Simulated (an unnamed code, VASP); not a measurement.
**PtSe2 in VASP and in the unnamed code**

INCAR

```
SYSTEM = PtSe2
PREC = Accurate
ENCUT = 400
EDIFF = 1E-6
ISMEAR = 0
SIGMA = 0.04
LREAL = .FALSE.
LASPH = .TRUE.
NELM = 120
ALGO = Normal
ISIF = 2
LWAVE = .FALSE.
LCHARG = .TRUE.
LDIPOL = .TRUE.
IDIPOL = 3
DIPOL = 0.5 0.5 0.416
GGA = PS
LELF = .TRUE.
LVHAR = .TRUE.
LVACPOTAV = .TRUE.
NBANDS = 43
GGA_COMPAT = .FALSE.
NELMDL = -8
```

File KPOINTS:

```
regular mesh
0
G
  6 6 1
  0 0 0
```

Contents of POSCAR:

```
PtSe2
1.0
    5.5755241946      3.2190303946      0.0000000000
   -5.5755241946      3.2190303946      0.0000000000
    0.0000000000      0.0000000000     20.8200000000
Se Pt
6 3
Direct
    0.3333330000      0.3333330000      0.3527974894
    0.6666945745      1.0006024456      0.3527974532
   -0.0005742371      0.6666961555      0.3527972549
    0.3329225053      0.9996941825      0.4783379346
    0.6661962734      0.6671072250      0.4783384123
    0.0003353942      0.3338306220      0.4783385213
   -0.0001825500      0.0002109568      0.4155655942
    0.3331506538      0.6668762781      0.4154259167
    0.6664858207      0.3335445544      0.4156646841
```

Input for the unnamed code:

```yaml
crystal:
  lattice:
    - [5.5755241946, 3.2190303946, 0.0]
    - [-5.5755241946, 3.2190303946, 0.0]
    - [0.0, 0.0, 20.82]
  atoms:
    - { symbol: Se, position: [0.333333, 0.333333, 0.3527974894] }
    - { symbol: Se, position: [0.6666945745, 1.0006024456, 0.3527974532] }
    - { symbol: Se, position: [-0.0005742371, 0.6666961555, 0.3527972549] }
    - { symbol: Pt, position: [-0.00018255, 0.0002109568, 0.4155655942] }
    - { symbol: Pt, position: [0.3331506538, 0.6668762781, 0.4154259167] }
    - { symbol: Pt, position: [0.6664858207, 0.3335445544, 0.4156646841] }
    - { symbol: Se, position: [0.3329225053, 0.9996941825, 0.4783379346] }
    - { symbol: Se, position: [0.6661962734, 0.667107225, 0.4783384123] }
    - { symbol: Se, position: [0.0003353942, 0.333830622, 0.4783385213] }
basis:
  ecutwfc: 420
kpoints:
  mp_grid: { grid: [6, 6, 1] }
hamiltonian:
  xc: pbesol
  pseudopotentials: { kind: paw, paw: { folder: soft_1 } }
scf:
  occupations: { method: gaussian, width: 0.04 }
  n_extra_bands: 9
  max_iter: 160
output:
  forces: true
  eigenvalues: true
efield:
  axis: 3
  dipole_correction: true
```

Alike in both runs: task single point; functional PBEsol; k mesh 6 × 6 × 1; occupations gaussian, width 0.04 eV; no spin polarisation.

|  | VASP | unnamed code |
| --- | --- | --- |
| version | VASP 6.6.1 | unnamed code |
| potentials or method | VASP PAW PBE potentials, release 64 (Se, Pt), cutoff 400 eV | scalar-relativistic, plane waves, PAW |
| valence electrons in the cell | 66 | 150 |

|  | VASP | unnamed code | unnamed code less VASP |
| --- | --- | --- | --- |
| gap on the k mesh at the Fermi level (eV) | 1.45 | 1.45 | +0.008 |
| least direct gap on the mesh (eV) | 1.57 | 1.57 | +0.006 |
| rms of the force components (eV/Å) | 0.113 | 0.118 | +0.0050 |

VASP's potentials were made for PBE, not for PBEsol, and the unnamed code warns of the same on its side. VASP's potentials hold 66 valence electrons a cell and the unnamed code's 150, so a difference there can come from the potentials and not from the codes. The unnamed code's warnings: structure snapped to symmetry.

Neither program's run includes spin-orbit coupling.

Time and hardware:

|  | VASP | unnamed code |
| --- | --- | --- |
| wall time | not given | 25 s |
| run on | 1 core | 4 threads |
| processor | AMD EPYC 7R43 (Zen 3) | Intel Xeon at 2.5 GHz (Skylake/Cascade Lake) |
| launch command | `mpirun -np 1 vasp_std > vasp.out` | `dft run input.yaml --threads 4 --pin off --max-ram 12288MiB --backend cpu --events-out ev --progress --plain --runs-dir out` |

Each run was timed once on a shared host, so it is rough. A time includes anything else that the run computed. The unnamed code was a development build.
